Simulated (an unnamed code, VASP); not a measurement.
## Two plane-wave programs on Sn3PbS4

INCAR

```
PREC = Accurate
ENCUT = 520
EDIFF = 1E-6
ISMEAR = 0
SIGMA = 0.1
LREAL = False
LASPH = True
NELM = 80
ALGO = Normal
ISIF = 2
LWAVE = False
LCHARG = True
GGA = PE
LELF = True
LVHAR = True
NBANDS = 50
```

Contents of KPOINTS:

```
regular mesh
0
Gamma
  4 4 2
```

POSCAR

```
Sn3PbS4
1.0
    6.0172963000      0.0000000000      0.0000000000
    0.0000000000      4.0738689000      0.0000000000
   -0.0811797000      0.0000000000      8.4129378000
Sn Pb S
3 1 4
Direct
    0.8034080000      0.0000000000      0.3893830000
    0.2960390000      0.5000000000      0.1214860000
    0.1966470000      0.5000000000      0.6173440000
    0.6903550000      0.0000000000      0.8853610000
    0.8668280000      0.5000000000      0.1750310000
    0.6314680000      0.5000000000      0.6592330000
    0.1486680000      0.0000000000      0.8256330000
    0.3665860000      0.0000000000      0.3265280000
```

Input for the unnamed code:

```yaml
crystal:
  lattice:
    - [6.0172963, 0.0, 0.0]
    - [0.0, 4.0738689, 0.0]
    - [-0.0811797, 0.0, 8.4129378]
  atoms:
    - { symbol: Sn, position: [0.803408, 0.0, 0.389383] }
    - { symbol: Sn, position: [0.296039, 0.5, 0.121486] }
    - { symbol: Sn, position: [0.196647, 0.5, 0.617344] }
    - { symbol: Pb, position: [0.690355, 0.0, 0.885361] }
    - { symbol: S, position: [0.866828, 0.5, 0.175031] }
    - { symbol: S, position: [0.631468, 0.5, 0.659233] }
    - { symbol: S, position: [0.148668, 0.0, 0.825633] }
    - { symbol: S, position: [0.366586, 0.0, 0.326528] }
basis:
  ecutwfc: 420
kpoints:
  mp_grid: { grid: [4, 4, 2] }
hamiltonian:
  xc: pbe
scf:
  occupations: { method: gaussian, width: 0.1 }
  lower_state_search: "off"
output:
  forces: true
  stress: true
  eigenvalues: true
```

Alike in both runs: task single point; functional PBE; k mesh 4 × 4 × 2; occupations gaussian, width 0.1 eV; no spin polarisation.

```csv
,VASP,unnamed code
version,VASP 6.6.1,unnamed code
potentials or method,"VASP PAW PBE potentials, release 64 (Sn_d, Pb_d, S)","scalar-relativistic, plane waves, PAW"
plane-wave cutoff (eV),520,420
valence electrons in the cell,80,80
```

```tsv
	VASP	unnamed code	unnamed code less VASP
gap on the k mesh at the Fermi level (eV)	0.39	0.39	+0.005
least direct gap on the mesh (eV)	0.74	0.75	+0.012
pressure (GPa)	0.0	0.0	+0.05
traceless stress, the component that is largest in VASP (GPa)	0.16	0.17	+0.006
rms of the force components (eV/Å)	0.014	0.017	+0.0021
```

Atom by atom the forces differ by 0.003 eV/Å (rms over components). With one functional, cell and mesh, what is left measures potentials, basis and numerics.

Spin-orbit coupling is off throughout.

How long it took:

- unnamed code: 4.4 s of wall time on 4 threads of an AMD EPYC 7R43 (Zen 3), started by `dft run input.yaml --threads 4 --pin off --max-ram 8192MiB --backend cpu --events-out ev --progress --plain --runs-dir out`.

Each time is that of a single run on a shared host, so it is rough. A time includes anything else that the run computed. The unnamed code was a development build. These times show the scale of the cost.
